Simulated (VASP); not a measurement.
# AlNi3 (Pm-3m) in VASP: a series of runs, part 2 of 2

VASP 6.6.1. Earlier steps stand in the parts before.

**3. Single point, PBE, collinear spin**

INCAR

```
PREC     = Accurate       # precision mode
ENCUT    = 600            # plane-wave cutoff, eV
EDIFF    = 1E-6           # SCF threshold, eV
ISMEAR   = -1             # smearing method
SIGMA    = 0.1            # smearing width, eV
LREAL    = False          # projectors in reciprocal space
LASPH    = True           # aspherical terms in the spheres
NELM     = 200            # most SCF steps
ALGO     = Normal         # electronic algorithm
ISIF     = 2              # what is computed and relaxed
LWAVE    = False          # write WAVECAR
LCHARG   = False          # write CHGCAR
ISPIN    = 2              # spin polarisation
MAGMOM   = 0 0.02 0.02 0.02 # initial moments
LORBIT   = 11             # projections on sites
LMAXMIX  = 4              # l up to which the mixer works
GGA      = PE             # functional
NBANDS   = 28             # bands
GGA_COMPAT= False
```

KPOINTS

```
Automatic mesh
0
Gamma
  8 8 8
```

POSCAR

```
AlNi3
1.0
    3.6000000000      0.0000000000      0.0000000000
    0.0000000000      3.6000000000      0.0000000000
    0.0000000000      0.0000000000      3.6000000000
Al Ni
1 3
Direct
    0.0000000000      0.0000000000      0.0000000000
    0.5000000000      0.5000000000      0.0000000000
    0.5000000000      0.0000000000      0.5000000000
    0.0000000000      0.5000000000      0.5000000000
```

Potentials or basis: VASP PAW PBE potentials, release 64 (Al, Ni).

Started as:

```console
$ cat potpaw_PBE.64/Al/POTCAR potpaw_PBE.64/Ni/POTCAR > POTCAR
$ mpirun -np 1 vasp_std > vasp.out
```

OUTCAR:

```text
PREC = Accurate
   ENCUT = 600
   EDIFF = 1E-6
   ISMEAR = -1
   LREAL = False
   LASPH = True
   NELM = 200
   ISIF = 2
   ISPIN = 2
   LORBIT = 11
   GGA = PE

 ion  position               nearest neighbor table
   1  0.000  0.000  0.000-   2 2.55   3 2.55   4 2.55   3 2.55   4 2.55   2 2.55   4 2.55   4 2.55
                             2 2.55   3 2.55   3 2.55   2 2.55
   2  0.500  0.500  0.000-   1 2.55   3 2.55   4 2.55   3 2.55   4 2.55   1 2.55   3 2.55   3 2.55
                             1 2.55   4 2.55   4 2.55   1 2.55
   3  0.500  0.000  0.500-   1 2.55   2 2.55   4 2.55   1 2.55   2 2.55   2 2.55   4 2.55   2 2.55
                             1 2.55   4 2.55   1 2.55   4 2.55
   4  0.000  0.500  0.500-   1 2.55   2 2.55   3 2.55   1 2.55   2 2.55   1 2.55   3 2.55   1 2.55
                             2 2.55   3 2.55   2 2.55   3 2.55

  LATTYP: Found a simple cubic cell.
 ALAT       =     3.6000000000

  Lattice vectors:

 A1 = (   3.6000000000,   0.0000000000,   0.0000000000)
 A2 = (   0.0000000000,   3.6000000000,   0.0000000000)
 A3 = (   0.0000000000,   0.0000000000,   3.6000000000)

Analysis of symmetry for initial positions (statically):
=====================================================================
 Subroutine PRICEL returns:
 Original cell was already a primitive cell.

 Routine SETGRP: Setting up the symmetry group for a
 simple cubic supercell.

 Subroutine GETGRP returns: Found 48 space group operations
 (whereof 48 operations were pure point group operations)
 out of a pool of 48 trial point group operations.

The static configuration has the point symmetry O_h .

Analysis of symmetry for dynamics (positions and initial velocities):
=====================================================================
 Subroutine PRICEL returns:
 Original cell was already a primitive cell.

 Routine SETGRP: Setting up the symmetry group for a
 simple cubic supercell.

 Subroutine GETGRP returns: Found 48 space group operations
 (whereof 48 operations were pure point group operations)
 out of a pool of 48 trial point group operations.

The dynamic configuration has the point symmetry O_h .

Analysis of structural, dynamic, and magnetic symmetry:
=====================================================================
 Subroutine PRICEL returns:
 Original cell was already a primitive cell.

 Routine SETGRP: Setting up the symmetry group for a
 simple cubic supercell.

 Subroutine GETGRP returns: Found 48 space group operations
 (whereof 48 operations were pure point group operations)
 out of a pool of 48 trial point group operations.

The overall configuration has the point symmetry O_h .

 Subroutine INISYM returns: Found 48 space group operations
 (whereof 48 operations are pure point group operations),
 and found     1 'primitive' translations

----------------------------------------------------------------------------------------

                                     Primitive cell

  volume of cell :      46.6560

  direct lattice vectors                    reciprocal lattice vectors
     3.600000000  0.000000000  0.000000000     0.277777778  0.000000000  0.000000000
     0.000000000  3.600000000  0.000000000     0.000000000  0.277777778  0.000000000
     0.000000000  0.000000000  3.600000000     0.000000000  0.000000000  0.277777778
[... 87 lines left out ...]
   NELM   =    200;   NELMIN=  2; NELMDL= -5     # of ELM steps
   EDIFF  = 0.1E-05   stopping-criterion for ELM
   LREAL  =      F    real-space projection
   EDIFFG = 0.1E-04   stopping-criterion for IOM
   NSW    =      0    number of steps for IOM
   IBRION =     -1    ionic relax: 0-MD 1-quasi-New 2-CG
   NFREE  =      0    steps in history (QN), initial steepest desc. (CG)
   ISIF   =      2    stress and relaxation
   ISYM   =      2    0-nonsym 1-usesym 2-fastsym
   POTIM  = 0.5000    time-step for ionic-motion
   TEBEG  =    0.0;   TEEND  =   0.0 temperature during run
   PSTRESS=    0.0 pullay stress
   NELECT =      33.0000    total number of electrons
   NUPDOWN=      -1.0000    fix difference up-down
   EMIN   =  10.00;   EMAX   =-10.00  energy-range for DOS
   EFERMI =   0.00;   METHOD = LEGACY
   ISMEAR =    -1;   SIGMA  =   0.10  broadening in eV -4-tet -1-fermi 0-gaus
   EFERMI_NEDOS =   21; number of points for ismear=-14 and -15
   IALGO  =     38    algorithm
   IMIX   =      4    mixing-type and parameters
     AMIX     =   0.40;   BMIX     =  1.00
     AMIX_MAG =   1.60;   BMIX_MAG =  1.00
  volume/ion in A,a.u.               =      11.66        78.71
  Fermi-wavevector in a.u.,A,eV,Ry     =   1.458625  2.756402 28.947576  2.127587
  Thomas-Fermi vector in A             =   2.575287
   LORBIT       =     11    0 simple, 1 ext, 2 COOP (PROOUT), +10 PAW based schemes
   GGA     = PE    functional components
   LHFCALC =     F    Hartree Fock is set to
   AEXX    =    0.0000 exact exchange contribution
   IVDW    =     0    specifies the selected vdW correction
   LEPSILON=     F    determine dielectric tensor
   LRPA    =     F    only Hartree local field effects (RPA)
 spin polarized calculation
  energy-cutoff  :      600.00
  volume of cell :       46.66
 maximum number of plane-waves:      1596
 NGX is ok and might be reduce to    30

 number of electron      33.0000047 magnetization       0.0142930

 Free energy of the ion-electron system (eV)
  ---------------------------------------------------
  ext. energy  EPLUGINS =         0.00000000
  ---------------------------------------------------
  free energy    TOTEN  =       -21.93856565 eV

  energy without entropy =      -21.78790732  energy(sigma->0) =      -21.86323648

 E-fermi :   9.0514     XC(G=0): -12.5063

 val. band max:        9.0508369745   @ k =   0.5000   0.1250   0.0000
 cond. band min:       9.0520511136   @ k =   0.3750   0.1250   0.0000
 fundamental gap:      0.0012141392
 Fermi energy:         9.0513872906

 spin component 1

 k-point     1 :       0.0000    0.0000    0.0000
  band No.  band energies     occupation
      1      -0.6819      1.00000
      2       4.9959      1.00000
      3       5.6709      1.00000
      4       5.6709      1.00000
      5       6.0706      1.00000
      6       6.0706      1.00000
[... 733 lines left out ...]
     27      23.5869      0.00000
     28      23.7778      0.00000

 [... further k-points ...]

 spin component 2

 k-point     1 :       0.0000    0.0000    0.0000
  band No.  band energies     occupation
      1      -0.6825      1.00000
      2       4.9976      1.00000
      3       5.6740      1.00000
      4       5.6740      1.00000
      5       6.0761      1.00000
      6       6.0761      1.00000
[... 733 lines left out ...]
     27      23.5865      0.00000
     28      23.7783      0.00000

 [... further k-points ...]

------------------------ aborting loop because EDIFF is reached ----------------------------------------

  FORCE on cell =-STRESS in cart. coord.  units (eV):
  Direction    XX          YY          ZZ          XY          YZ          ZX
  --------------------------------------------------------------------------------------
  -------------------------------------------------------------------------------------
  Total       -1.2151279     -1.2151279     -1.2151279      0.0000000     -0.0000000      0.0000000
  in kB      -41.7277594    -41.7277594    -41.7277594      0.0000000     -0.0000000      0.0000000
  external PRESSURE =     -41.7277594 kB  Pullay stress =       0.0000000 kB

 VOLUME and BASIS-vectors are now :
 -----------------------------------------------------------------------------
  energy-cutoff  :      600.00
  volume of cell :       46.66
      direct lattice vectors                 reciprocal lattice vectors
     3.600000000  0.000000000  0.000000000     0.277777778  0.000000000  0.000000000
     0.000000000  3.600000000  0.000000000     0.000000000  0.277777778  0.000000000
     0.000000000  0.000000000  3.600000000     0.000000000  0.000000000  0.277777778

 POSITION                                       TOTAL-FORCE (eV/Angst)
 -----------------------------------------------------------------------------------
      0.00000      0.00000      0.00000         0.000000      0.000000      0.000000
      1.80000      1.80000      0.00000         0.000000      0.000000      0.000000
      1.80000      0.00000      1.80000         0.000000      0.000000      0.000000
      0.00000      1.80000      1.80000         0.000000      0.000000      0.000000
 -----------------------------------------------------------------------------------
    total drift:                                0.000000      0.000000     -0.000000

  FREE ENERGIE OF THE ION-ELECTRON SYSTEM (eV)
  ---------------------------------------------------
  free  energy   TOTEN  =       -21.9385656458 eV

  energy  without entropy=      -21.7879073220  energy(sigma->0) =      -21.86323648

 total charge

# of ion       s       p       d       tot
------------------------------------------
    1        0.405   0.379   0.000   0.783
    2        0.478   0.486   8.369   9.333
    3        0.478   0.486   8.369   9.333
    4        0.478   0.486   8.369   9.333
--------------------------------------------------
tot          1.840   1.835  25.107  28.782

 magnetization (x)

# of ion       s       p       d       tot
------------------------------------------
    1       -0.000  -0.000   0.000  -0.000
    2       -0.000  -0.000   0.005   0.005
    3       -0.000  -0.000   0.005   0.005
    4       -0.000  -0.000   0.005   0.005
--------------------------------------------------
tot         -0.000  -0.001   0.016   0.016
```

It took 85 s on 1 thread of Intel Xeon 8481C, shared host; peak memory 0.24 GiB.

What came out:

```yaml
Free_energy: -21.9386 eV
Pressure: -4.2 GPa
Net_moment: 0.01 μB per cell
Valence_electrons_inside_the_program's_atomic_spheres: Al 0.78; Ni 9.33
```

Caveat: the cell stands under tension.
